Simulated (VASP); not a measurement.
A run of VASP 6.6.1 is set up as follows.

The input INCAR:

```
PREC = Accurate
ENCUT = 520
EDIFF = 1E-7
ISMEAR = 0
SIGMA = 0.05
LREAL = False
LASPH = True
NELM = 150
ALGO = Normal
ISIF = 2
LWAVE = False
LCHARG = False
ISPIN = 2
MAGMOM = 0.05 0
LORBIT = 11
LMAXMIX = 6
GGA = PE
NBANDS = 20
```

The input KPOINTS:

```
regular mesh
0
Gamma
  10 10 10
```

File POSCAR:

```
PaSb
1.0
    3.7172142772      0.0000000000      0.0000000000
    0.0000000000      3.7172142772      0.0000000000
    0.0000000000      0.0000000000      3.7172142772
Pa Sb
1 1
Direct
    0.0000000000      0.0000000000      0.0000000000
    0.5322822391      0.5000000000      0.5000000000
```

Potentials or basis: VASP PAW PBE potentials, release 64 (Pa, Sb).

Launch:

```console
$ cat potpaw_PBE.64/Pa/POTCAR potpaw_PBE.64/Sb/POTCAR > POTCAR
$ mpirun -np 1 vasp_std > vasp.out
```

Question: Predict the largest force.

Answer: 0.652 eV/Å.

Question: What does it give for the pressure?

Answer: 0.3 GPa.

Stress tensor (GPa, compression positive):
```
0.03 0.00 0.00
0.00 0.47 0.00
0.00 0.00 0.47
```

Caveat: the cell differs from its parent crystal (atom 2 (Sb) moved 0.12 Å along x).

The PBE single point behind this (2 atoms in its input) took 2.5 min of wall time on one MPI rank of AMD EPYC 9R45 (Zen 5). The host was shared with other jobs.
